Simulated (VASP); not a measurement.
Input of a VASP 6.6.1 run:

Contents of INCAR:

```
SYSTEM = ZnCd5O6
PREC = Accurate ; ENCUT = 520
EDIFF = 1E-7 ; ISMEAR = 0
SIGMA = 0.1 ; LREAL = .False.
LASPH = .True. ; NELM = 80
ALGO = Fast ; ISIF = 2
LWAVE = .False. ; LCHARG = .False.
GGA = PE ; NBANDS = 66
```

File KPOINTS:

```
regular mesh
0
Gamma
  6 6 2
  0 0 0
```

File POSCAR:

```
ZnCd5O6
1.0
    3.3431669000      0.0000000000      0.0000000000
    0.0000000000      3.3431669000      0.0000000000
    0.0000000000      0.0000000000     14.0239634000
Zn Cd O
1 5 6
Direct
    0.5000000000      0.5000000000      0.5000000000
    0.0000000000      0.0000000000      0.0000000000
    0.5000000000      0.5000000000      0.1723040000
    0.0000000000      0.0000000000      0.3410190000
    0.0000000000      0.0000000000      0.6589810000
    0.5000000000      0.5000000000      0.8276960000
    0.0000000000      0.0000000000      0.1710270000
    0.5000000000      0.5000000000      0.3479440000
    0.0000000000      0.0000000000      0.5000000000
    0.5000000000      0.5000000000      0.6520560000
    0.0000000000      0.0000000000      0.8289730000
    0.5000000000      0.5000000000      0.0000000000
```

Potentials or basis: VASP PAW PBE potentials, release 64 (Zn, Cd, O).

Run with:

```sh
$ cat potpaw_PBE.64/Zn/POTCAR potpaw_PBE.64/Cd/POTCAR potpaw_PBE.64/O/POTCAR > POTCAR
$ mpirun -np 1 vasp_std > vasp.out
```

Question: Predict the pressure.

Answer: 1.2 GPa.

Question: What does it give for the largest force?

Answer: 0.050 eV/Å.

Forces in eV/Å, atoms in the order of the input:
```
Zn   0.000  0.000  0.000
Cd   0.000  0.000  0.000
Cd   0.000  0.000  0.008
Cd   0.000  0.000 -0.050
Cd   0.000  0.000  0.050
Cd   0.000  0.000 -0.008
O    0.000  0.000  0.001
O    0.000  0.000 -0.013
O    0.000  0.000  0.000
O    0.000  0.000  0.013
O    0.000  0.000 -0.001
O    0.000  0.000  0.000
```

The PBE single point behind this (12 atoms in its input) needed 4.2 min of wall time on one MPI rank of virtual AMD Turin. The host was shared, so the time is rough.
